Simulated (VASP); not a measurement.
# GaAs (F-43m) in VASP: further runs

The runs below take GaAs through elastic constants, with LDA.

Everything below comes from runs of VASP 6.6.1. Logs are shortened: lines on timing, memory, paths and dates and some standing lists are left out, and cuts for length are marked.

### 1 The cell of the first run

It takes space group F-43m (No. 216, cubic). The conventional cell has a = 5.339 Å, b = 5.339 Å, c = 5.339 Å, α = 90.00°, β = 90.00°, γ = 90.00°. Ga (site symmetry -43m) has 4 As at 2.31 Å within 3.1 Å. As (site symmetry -43m) has 4 Ga at 2.31 Å within 3.1 Å.

### 2 Elastic constants, LDA

Input file INCAR:

```
ALGO = Normal ; EDIFF = 1E-8
ENCUT = 600 ; IBRION = 6
ISIF = 3 ; ISMEAR = 0
LASPH = True ; LCHARG = False
LREAL = False ; LWAVE = False
NELM = 60 ; NFREE = 2
NSW = 1 ; POTIM = 0.015
PREC = Accurate ; SIGMA = 0.01
```

Input file KPOINTS:

```
k-points
0
Gamma
  8 8 8
```

Input file POSCAR:

```
GaAs
1.0
    0.0000000000      2.6695901519      2.6695901519
    2.6695901519      0.0000000000      2.6695901519
    2.6695901519      2.6695901519      0.0000000000
Ga As
1 1
Direct
    0.0000000000      0.0000000000      0.0000000000
    0.7500000000      0.7500000000      0.7500000000
```

Potentials or basis: VASP PAW LDA potentials, release 64 (Ga_d, As).

Started as:

```
$ cat potpaw_LDA.64/Ga_d/POTCAR potpaw_LDA.64/As/POTCAR > POTCAR
$ mpirun -np 1 vasp_std > vasp.out
```

OUTCAR:

```text
EDIFF = 1E-8
   ENCUT = 600
   IBRION = 6
   ISIF = 3
   ISMEAR = 0
   LASPH = True
   LREAL = False
   NELM = 60
   NFREE = 2
   NSW = 1
   POTIM = 0.015
   PREC = Accurate

 ion  position               nearest neighbor table
   1  0.000  0.000  0.000-   2 2.31   2 2.31   2 2.31   2 2.31
   2  0.750  0.750  0.750-   1 2.31   1 2.31   1 2.31   1 2.31

  LATTYP: Found a face centered cubic cell.
 ALAT       =     5.3391803038

  Lattice vectors:

 A1 = (   0.0000000000,   2.6695901519,   2.6695901519)
 A2 = (   2.6695901519,   0.0000000000,   2.6695901519)
 A3 = (   2.6695901519,   2.6695901519,   0.0000000000)

Analysis of symmetry for initial positions (statically):
=====================================================================
 Subroutine PRICEL returns:
 Original cell was already a primitive cell.

 Routine SETGRP: Setting up the symmetry group for a
 face centered cubic supercell.

 Subroutine GETGRP returns: Found 24 space group operations
 (whereof 24 operations were pure point group operations)
 out of a pool of 48 trial point group operations.

The static configuration has the point symmetry T_d .

Analysis of symmetry for dynamics (positions and initial velocities):
=====================================================================
 Subroutine PRICEL returns:
 Original cell was already a primitive cell.

 Routine SETGRP: Setting up the symmetry group for a
 face centered cubic supercell.

 Subroutine GETGRP returns: Found 24 space group operations
 (whereof 24 operations were pure point group operations)
 out of a pool of 48 trial point group operations.

The dynamic configuration has the point symmetry T_d .

 Subroutine INISYM returns: Found 24 space group operations
 (whereof 24 operations are pure point group operations),
 and found     1 'primitive' translations

----------------------------------------------------------------------------------------

                                     Primitive cell

  volume of cell :      38.0508

  direct lattice vectors                    reciprocal lattice vectors
     0.000000000  2.669590152  2.669590152    -0.187294668  0.187294668  0.187294668
     2.669590152  0.000000000  2.669590152     0.187294668 -0.187294668  0.187294668
     2.669590152  2.669590152  0.000000000     0.187294668  0.187294668 -0.187294668

  length of vectors
     3.775370599  3.775370599  3.775370599     0.324403880  0.324403880  0.324403880

  position of ions in fractional coordinates (direct lattice)
     0.000000000  0.000000000  0.000000000
     0.750000000  0.750000000  0.750000000

  ion indices of the primitive-cell ions
   primitive index   ion index
                 1           1
                 2           2

----------------------------------------------------------------------------------------

 KPOINTS: k-points

Automatic generation of k-mesh.
 Grid dimensions read from file:
 generate k-points for:    8    8    8

 Generating k-lattice:

  Cartesian coordinates                     Fractional coordinates (reciprocal lattice)
    -0.023411833  0.023411833  0.023411833     0.125000000  0.000000000  0.000000000
     0.023411833 -0.023411833  0.023411833     0.000000000  0.125000000  0.000000000
[... 113 lines left out ...]
  --------------------------------------------------------------------------------------
  -------------------------------------------------------------------------------------
  Total        3.6965600      3.6965600      3.6965600      0.0000000      0.0000000      0.0000000
  in kB      155.6483688    155.6483688    155.6483688      0.0000000      0.0000000      0.0000000
  external PRESSURE =     155.6483688 kB  Pullay stress =       0.0000000 kB
[... 89 lines left out ...]
  FREE ENERGIE OF THE ION-ELECTRON SYSTEM (eV)
  ---------------------------------------------------
  free  energy   TOTEN  =        -9.3176211023 eV

  energy  without entropy=       -9.3176211023  energy(sigma->0) =       -9.31762110

[... ionic steps 4 to 14 ...]

--------------------------------------- Ionic step       15  -------------------------------------------

 number of electron      18.0000005 magnetization

------------------------ aborting loop because EDIFF is reached ----------------------------------------
[... 67 lines left out ...]
--------------------------------------- Ionic step       17  -------------------------------------------

 number of electron      18.0000007 magnetization

 Free energy of the ion-electron system (eV)
  ---------------------------------------------------
  ext. energy  EPLUGINS =         0.00000000
  ---------------------------------------------------
  free energy    TOTEN  =        -9.37640441 eV

  energy without entropy =       -9.37640441  energy(sigma->0) =       -9.37640441

 E-fermi :   5.7721     XC(G=0): -10.6917

 val. band max:        5.6607115785   @ k =   0.0000   0.0000   0.0000
 cond. band min:       6.5846979509   @ k =   0.0000   0.5000   0.5000
 fundamental gap:      0.9239863724
 Fermi energy:         5.7721371725

 k-point     1 :       0.0000    0.0000    0.0000
  band No.  band energies     occupation
      1      -9.7494      2.00000
      2      -9.7461      2.00000
      3      -9.7417      2.00000
      4      -9.6154      2.00000
      5      -9.6154      2.00000
      6      -8.5341      2.00000
      7       5.5585      2.00000
      8       5.6108      2.00000
      9       5.6607      2.00000
     10       7.3017      0.00000
     11       9.2601      0.00000
     12       9.2936      0.00000
     13       9.3294      0.00000
[... 354 lines left out ...]
  band No.  band energies     occupation
      1      -9.9053      2.00000
      2      -9.7050      2.00000
      3      -9.6918      2.00000
      4      -9.6239      2.00000
      5      -9.6100      2.00000
      6      -5.7386      2.00000
      7      -1.8115      2.00000
      8       1.6602      2.00000
      9       3.1134      2.00000
     10       9.0498      0.00000
     11       9.5792      0.00000
     12      12.5027      0.00000
     13      13.9273      0.00000

 [... further k-points ...]

------------------------ aborting loop because EDIFF is reached ----------------------------------------

  FORCE on cell =-STRESS in cart. coord.  units (eV):
  Direction    XX          YY          ZZ          XY          YZ          ZX
  --------------------------------------------------------------------------------------
  -------------------------------------------------------------------------------------
  Total        3.6958342      3.7004128      3.7004128      0.0000000     -0.2180008      0.0000000
  in kB      155.6178077    155.8105943    155.8105943      0.0000000     -9.1792029      0.0000000
  external PRESSURE =     155.7463321 kB  Pullay stress =       0.0000000 kB
[... 17 lines left out ...]
  FREE ENERGIE OF THE ION-ELECTRON SYSTEM (eV)
  ---------------------------------------------------
  free  energy   TOTEN  =        -9.3764044119 eV

  energy  without entropy=       -9.3764044119  energy(sigma->0) =       -9.37640441

 INTERNAL STRAIN TENSORS FROM STRAINED CELLS
 ============================================

 INTERNAL STRAIN TENSOR FOR ION    1 for displacements in x,y,z  (eV/Angst):
          X           Y           Z          XY          YZ          ZX
  --------------------------------------------------------------------------------
  x     0.00000    -0.00000     0.00000    -0.00000   -14.52540     0.00000
  y     0.00000     0.00000     0.00000    -0.00000     0.00000   -14.52533
  z     0.00000    -0.00000    -0.00000   -14.52458     0.00000     0.00000

 INTERNAL STRAIN TENSORS FROM DISPLACED ATOMS
 ============================================

 INTERNAL STRAIN TENSOR FOR ION    1 for displacements in x,y,z  (eV/Angst):
          X           Y           Z          XY          YZ          ZX
  --------------------------------------------------------------------------------
  x     0.00000     0.00000     0.00000     0.00000   -14.54370     0.00000
  y     0.00000     0.00000     0.00000     0.00000     0.00000   -14.54370
  z     0.00000     0.00000     0.00000   -14.54370     0.00000     0.00000

 INTERNAL STRAIN TENSOR FOR ION    2 for displacements in x,y,z  (eV/Angst):
          X           Y           Z          XY          YZ          ZX
  --------------------------------------------------------------------------------
  x     0.00000    -0.00000    -0.00000     0.00000    14.52878     0.00000
  y    -0.00000     0.00000    -0.00000     0.00000     0.00000    14.52878
  z    -0.00000    -0.00000     0.00000    14.52878     0.00000     0.00000

 Eigenvectors and eigenvalues of the dynamical matrix
 ----------------------------------------------------

   1 f  =    9.645202 THz    60.602593 2PiTHz  321.729316 cm-1    39.889333 meV
             X         Y         Z           dx          dy          dz
      0.000000  0.000000  0.000000    -0.695118   -0.186894   -0.000000
      4.004385  4.004385  4.004385     0.670370    0.180240   -0.000000
[... 21 lines left out ...]
   6 f/i=    0.001413 THz     0.008881 2PiTHz    0.047145 cm-1     0.005845 meV
             X         Y         Z           dx          dy          dz
      0.000000  0.000000  0.000000     0.074918   -0.325119   -0.608742
      4.004385  4.004385  4.004385     0.077684   -0.337122   -0.631215

--------------------------------------------------------------------------------------------------------

 ELASTIC MODULI CONTR FROM IONIC RELAXATION (kBar)
 Direction    XX          YY          ZZ          XY          YZ          ZX
 --------------------------------------------------------------------------------
 XX          -0.0000      0.0000      0.0000      0.0000     -0.0000      0.0000
 YY           0.0000     -0.0000      0.0000      0.0000      0.0000     -0.0000
 ZZ           0.0000      0.0000     -0.0000     -0.0000      0.0000      0.0000
 XY           0.0000      0.0000     -0.0000   -647.2205     -0.0000     -0.0000
 YZ          -0.0000      0.0000      0.0000     -0.0000   -647.2205     -0.0000
 ZX           0.0000     -0.0000      0.0000     -0.0000     -0.0000   -647.2205
 --------------------------------------------------------------------------------

 TOTAL ELASTIC MODULI (kBar)
 Direction    XX          YY          ZZ          XY          YZ          ZX
 --------------------------------------------------------------------------------
 XX        1650.8779   1037.5481   1037.5481      0.0000      0.0000      0.0000
 YY        1037.5481   1650.8779   1037.5481      0.0000      0.0000     -0.0000
 ZZ        1037.5481   1037.5481   1650.8779      0.0000      0.0000     -0.0000
 XY           0.0000      0.0000      0.0000    651.3925     -0.0000     -0.0000
 YZ           0.0000      0.0000      0.0000     -0.0000    651.3925     -0.0000
 ZX           0.0000     -0.0000     -0.0000     -0.0000     -0.0000    651.3925
 --------------------------------------------------------------------------------
```

It took 21 min on 1 thread of Intel Xeon 8259CL, shared host; peak memory 0.3 GiB.

Results:

```yaml
Elastic_constants_C11_C12_C44: 181, 119, 65 GPa
Voigt_bulk_modulus: 140 GPa
Highest_phonon_frequency_at_Γ_LO-TO_splitting_left_out: 322 cm⁻¹
```

Phonon frequencies in cm⁻¹ (negative: imaginary):
```csv
q point,frequencies
"(0.000, 0.000, 0.000)",0 0 0 322 322 322
```

Elastic tensor in Voigt notation (GPa, in the Cartesian axes of the cell as first typed):
```
181 119 119   0   0   0
119 181 119   0   0   0
119 119 181   0   0   0
  0   0   0  65   0   0
  0   0   0   0  65   0
  0   0   0   0   0  65
```

Clamped-ion elastic tensor (GPa):
```
181 119 119   0   0   0
119 181 119   0   0   0
119 119 181   0   0   0
  0   0   0 130   0   0
  0   0   0   0 130   0
  0   0   0   0   0 130
```

Pressure term: the cell is under a pressure of 15.6 GPa, the mean of the first three numbers on the first "in kB" line of OUTCAR. VASP's IBRION = 6 tables leave the pressure out of the nine constants of the upper-left block (C11, C12, …, C33). This is a convention, and it matters only for a stressed cell: the moduli and the test of stability need the slopes of stress against strain, which include it. So 15.6 GPa was added to those nine, and the others, such as C44, are unchanged. That makes C11 181 GPa in place of 165, and the Voigt bulk modulus 140 GPa in place of 124. The table in the OUTCAR excerpt is as VASP printed it.

Caveat: the cell is under stress, which shifts elastic constants.

### 3 Elastic constants, LDA

This run uses another cell than the first one, of 19.79 Å³/atom.

Input file INCAR:

```
PREC = Accurate
ENCUT = 600
EDIFF = 1E-8
ISMEAR = 0
SIGMA = 0.01
LREAL = False
LASPH = True
NELM = 80
ALGO = Normal
ISIF = 3
LWAVE = False
LCHARG = True
GGA = CA
NBANDS = 16
IBRION = 6
NFREE = 2
POTIM = 0.015
NSW = 1
```

Input file KPOINTS:

```
Automatic mesh
0
Gamma
  8 8 8
```

Input file POSCAR:

```
GaAs
1.0
    0.0000000000      2.7046806939      2.7046806939
    2.7046806939      0.0000000000      2.7046806939
    2.7046806939      2.7046806939      0.0000000000
Ga As
1 1
Direct
    0.0000000000      0.0000000000      0.0000000000
    0.7500000000      0.7500000000      0.7500000000
```

Potentials or basis: VASP PAW LDA potentials, release 64 (Ga_d, As).

Started as:

```
$ cat potpaw_LDA.64/Ga_d/POTCAR potpaw_LDA.64/As/POTCAR > POTCAR
$ mpirun -np 1 vasp_std > vasp.out
```

Run time: 19 min. Hardware: 1 thread of Intel Xeon 8259CL, shared host; peak memory 0.33 GiB.

The run converged. Its results:

* Elastic constants C11, C12, C44: 162, 99, 65 GPa
* Voigt bulk modulus: 120 GPa
* Highest phonon frequency at Γ, LO-TO splitting left out: 307 cm⁻¹

Phonon frequencies in cm⁻¹ (negative: imaginary):
```
              q point        frequencies
(0.000, 0.000, 0.000)  0 0 0 307 307 307
```

Elastic tensor in Voigt notation (GPa, in the Cartesian axes of the cell as first typed):
```
162  99  99   0   0   0
 99 162  99   0   0   0
 99  99 162   0   0   0
  0   0   0  65   0   0
  0   0   0   0  65   0
  0   0   0   0   0  65
```

Clamped-ion elastic tensor (GPa):
```
162  99  99   0   0   0
 99 162  99   0   0   0
 99  99 162   0   0   0
  0   0   0 115   0   0
  0   0   0   0 115   0
  0   0   0   0   0 115
```

Pressure term: here the cell is under a pressure of 10.5 GPa, so 10.5 GPa was added to the nine constants of the upper-left block (C11, C12, …, C33). That makes C11 162 GPa in place of 151, and the Voigt bulk modulus 120 GPa in place of 109.

Caveat: the cell is under stress, which shifts elastic constants.

### 4 Elastic constants, LDA

This run uses another cell than the first one, of 20.32 Å³/atom.

Input file INCAR:

```
ALGO = Normal
EDIFF = 1E-8
ENCUT = 600
IBRION = 6
ISIF = 3
ISMEAR = 0
LASPH = T
LCHARG = T
LREAL = F
LWAVE = F
NELM = 100
NFREE = 2
NSW = 1
POTIM = 0.015
PREC = Accurate
SIGMA = 0.01
```

Input file KPOINTS:

```
k-points
0
Gamma
  8 8 8
```

Input file POSCAR:

```
GaAs
1.0
    0.0000000000      2.7287894766      2.7287894766
    2.7287894766      0.0000000000      2.7287894766
    2.7287894766      2.7287894766      0.0000000000
Ga As
1 1
Direct
    0.0000000000      0.0000000000      0.0000000000
    0.7500000000      0.7500000000      0.7500000000
```

Potentials or basis: VASP PAW LDA potentials, release 64 (Ga_d, As).

Started as:

```
$ cat potpaw_LDA.64/Ga_d/POTCAR potpaw_LDA.64/As/POTCAR > POTCAR
$ mpirun -np 1 vasp_std > vasp.out
```

OUTCAR:

```text
EDIFF = 1E-8
   ENCUT = 600
   IBRION = 6
   ISIF = 3
   ISMEAR = 0
   LASPH = T
   LREAL = F
   NELM = 100
   NFREE = 2
   NSW = 1
   POTIM = 0.015
   PREC = Accurate

 ion  position               nearest neighbor table
   1  0.000  0.000  0.000-   2 2.36   2 2.36   2 2.36   2 2.36
   2  0.750  0.750  0.750-   1 2.36   1 2.36   1 2.36   1 2.36
[... 833 lines left out ...]
             X         Y         Z           dx          dy          dz
      0.000000  0.000000  0.000000     0.000000    0.719687    0.000000
      4.093184  4.093184  4.093184     0.000000   -0.694299    0.000000
[... 21 lines left out ...]
   6 f/i=    0.000199 THz     0.001251 2PiTHz    0.006639 cm-1     0.000823 meV
             X         Y         Z           dx          dy          dz
      0.000000  0.000000  0.000000     0.000000    0.000000   -0.694299
      4.093184  4.093184  4.093184     0.000000    0.000000   -0.719687

--------------------------------------------------------------------------------------------------------

 ELASTIC MODULI CONTR FROM IONIC RELAXATION (kBar)
 Direction    XX          YY          ZZ          XY          YZ          ZX
 --------------------------------------------------------------------------------
 XX          -0.0000      0.0000      0.0000      0.0000     -0.0000      0.0000
 YY           0.0000     -0.0000      0.0000      0.0000      0.0000      0.0000
 ZZ           0.0000      0.0000     -0.0000     -0.0000      0.0000      0.0000
 XY           0.0000      0.0000     -0.0000   -417.3527      0.0000      0.0000
 YZ          -0.0000      0.0000      0.0000      0.0000   -417.3527      0.0000
 ZX           0.0000      0.0000      0.0000      0.0000      0.0000   -417.3527
 --------------------------------------------------------------------------------

 TOTAL ELASTIC MODULI (kBar)
 Direction    XX          YY          ZZ          XY          YZ          ZX
 --------------------------------------------------------------------------------
 XX        1422.2612    785.5451    785.5451      0.0000     -0.0000     -0.0000
 YY         785.5451   1422.2612    785.5451     -0.0000      0.0000     -0.0000
 ZZ         785.5451    785.5451   1422.2612     -0.0000     -0.0000     -0.0000
 XY           0.0000     -0.0000     -0.0000    637.0325      0.0000      0.0000
 YZ          -0.0000      0.0000     -0.0000      0.0000    637.0325      0.0000
 ZX          -0.0000     -0.0000     -0.0000      0.0000      0.0000    637.0325
 --------------------------------------------------------------------------------
```

Wall time 13 min (1 thread of Intel Xeon 8259CL, shared host); peak memory 0.31 GiB.

Results:

| Quantity | Value |
| --- | --- |
| Elastic constants C11, C12, C44 | 150, 86, 64 GPa |
| Voigt bulk modulus | 107 GPa |
| Highest phonon frequency at Γ, LO-TO splitting left out | 298 cm⁻¹ |

Phonon frequencies in cm⁻¹ (negative: imaginary):
| q point | frequencies |
| --- | --- |
| (0.000, 0.000, 0.000) | 0 0 0 298 298 298 |

Elastic tensor in Voigt notation (GPa, in the Cartesian axes of the cell as first typed):
```
150  86  86   0   0   0
 86 150  86   0   0   0
 86  86 150   0   0   0
  0   0   0  64   0   0
  0   0   0   0  64   0
  0   0   0   0   0  64
```

Clamped-ion elastic tensor (GPa):
```
150  86  86   0   0   0
 86 150  86   0   0   0
 86  86 150   0   0   0
  0   0   0 105   0   0
  0   0   0   0 105   0
  0   0   0   0   0 105
```

Pressure term: here the cell is under a pressure of 7.5 GPa, so 7.5 GPa was added to the nine constants of the upper-left block (C11, C12, …, C33). That makes C11 150 GPa in place of 142, and the Voigt bulk modulus 107 GPa in place of 100. The table in the OUTCAR excerpt is as VASP printed it.

Caveat: the cell is under stress, which shifts elastic constants.

### 5 Elastic constants, LDA

This run uses another cell than the first one, of 20.94 Å³/atom.

Input file INCAR:

```
SYSTEM = GaAs
ALGO = Normal ; EDIFF = 1E-8
ENCUT = 600 ; GGA = CA
IBRION = 6 ; ISIF = 3
ISMEAR = 0 ; LASPH = .TRUE.
LCHARG = .FALSE. ; LREAL = .FALSE.
LWAVE = .FALSE. ; NBANDS = 16
NELM = 80 ; NFREE = 2
NSW = 1 ; POTIM = 0.015
PREC = Accurate ; SIGMA = 0.01
```

Input file KPOINTS:

```
k-points
0
G
  8 8 8
  0 0 0
```

Input file POSCAR:

```
GaAs
1.0
    0.0000000000      2.7564358164      2.7564358164
    2.7564358164      0.0000000000      2.7564358164
    2.7564358164      2.7564358164      0.0000000000
Ga As
1 1
Direct
    0.0000000000      0.0000000000      0.0000000000
    0.7500000000      0.7500000000      0.7500000000
```

Started as:

```
$ cat potpaw_LDA.64/Ga_d/POTCAR potpaw_LDA.64/As/POTCAR > POTCAR
$ mpirun -np 1 vasp_std > vasp.out
```

Run time: 17 min. Hardware: 1 thread of Intel Xeon 8259CL, shared host; peak memory 0.33 GiB.

It converged, with:

- Elastic constants C11, C12, C44: 137, 73, 62 GPa
- Voigt bulk modulus: 94 GPa
- Highest phonon frequency at Γ, LO-TO splitting left out: 287 cm⁻¹

Phonon frequencies in cm⁻¹ (negative: imaginary):
| q point | frequencies |
| --- | --- |
| (0.000, 0.000, 0.000) | 0 0 0 287 287 287 |

Elastic tensor in Voigt notation (GPa, in the Cartesian axes of the cell as first typed):
```
137  73  73   0   0   0
 73 137  73   0   0   0
 73  73 137   0   0   0
  0   0   0  62   0   0
  0   0   0   0  62   0
  0   0   0   0   0  62
```

Clamped-ion elastic tensor (GPa):
```
137  73  73   0   0   0
 73 137  73   0   0   0
 73  73 137   0   0   0
  0   0   0  95   0   0
  0   0   0   0  95   0
  0   0   0   0   0  95
```

Pressure term: here the cell is under a pressure of 4.4 GPa, so 4.4 GPa was added to the nine constants of the upper-left block (C11, C12, …, C33). That makes C11 137 GPa in place of 133, and the Voigt bulk modulus 94 GPa in place of 90.

Caveat: the cell is under stress, which shifts elastic constants.
